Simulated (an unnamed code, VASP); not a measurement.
BN: VASP beside the unnamed code

```
B N
1.0
     0.00000    1.73710    1.73710
     1.73710    0.00000    1.73710
     1.73710    1.73710    0.00000
B N
1 1
Cartesian
  0.0000 0.0000 0.0000
  1.7371 1.7371 1.7371
```

Change from the starting cell: hydrostatic strain -0.5%.

Alike in both runs: task single point; functional HSE06; k mesh 8 × 8 × 8; no spin polarisation.

```csv
,VASP,unnamed code
version,VASP 6.6.1,unnamed code
potentials or method,"VASP PAW PBE potentials, release 64 (B, N)","plane waves, PAW"
plane-wave cutoff (eV),520,420
occupations,"gaussian, width 0.01 eV",fixed
valence electrons in the cell,8,8
```

The unnamed code gave:

```
gap on the k mesh at the Fermi level (eV) : 2.46
pressure (GPa)                            : -2.3
```

Problem. Which values does VASP return?

Solution. gap on the k mesh at the Fermi level (eV): 2.45; pressure (GPa): -2.0.

The unnamed code's warnings: stress exchange threshold loose, stress scf threshold loose.

Cost of the runs:

- unnamed code: 18 s of wall time on 2 threads of an Arm Neoverse V1, started by `dft run input.yaml --threads 2 --pin off --max-ram 2211MiB --backend cpu --events-out ev --progress --plain --runs-dir out`.

Each run was timed once on a host shared with other jobs, which can slow it. A run may also have computed things that aren't shown. The unnamed code was a development build. These times show the scale of the cost.
